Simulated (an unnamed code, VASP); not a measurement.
**One calculation of Ir, two programs**

```xyz
3
Lattice="4.3486 0.0000 0.0000 -2.1743 3.7660 0.0000 0.0000 0.0000 2.6857" Properties=species:S:1:pos:R:3 pbc="T T T"
Ir    2.1743    3.7660    0.0000
Ir    0.0000    2.5106    1.3428
Ir    2.1743    1.2553    1.3428
```

Alike in both runs: task single point; functional r2SCAN; k mesh 10 × 10 × 13; occupations fermi-dirac, width 0.1 eV; no spin polarisation.

```csv
,VASP,unnamed code
version,VASP 6.6.1,unnamed code
potentials or method,"VASP PAW PBE potentials, release 64 (Ir_sv_GW)","plane waves (500 eV) with PAW, scalar-relativistic"
plane-wave cutoff (eV),620,500
valence electrons in the cell,51,51
```

The unnamed code gave:

| Quantity | Value |
| --- | --- |
| pressure (GPa) | 0.0 |
| traceless stress, the component that is largest in VASP (GPa) | -0.65 |

Which values does VASP return?

Pressure (GPa): -0.9; traceless stress, the component that is largest in VASP (GPa): -0.62.

VASP's potentials were made for PBE, not for r2SCAN.

Spin-orbit coupling is off throughout.

Run times:

- unnamed code: 25 s of wall time on 1 thread of an Intel Xeon Platinum 8259CL (Skylake/Cascade Lake), started by `dft run input.yaml --threads 1 --pin off --max-ram 3584MiB --backend cpu --events-out ev --progress --plain --runs-dir out`.

Each time is that of a single run on a shared host, so it is rough. A time includes anything else that the run computed. The unnamed code was a development build.
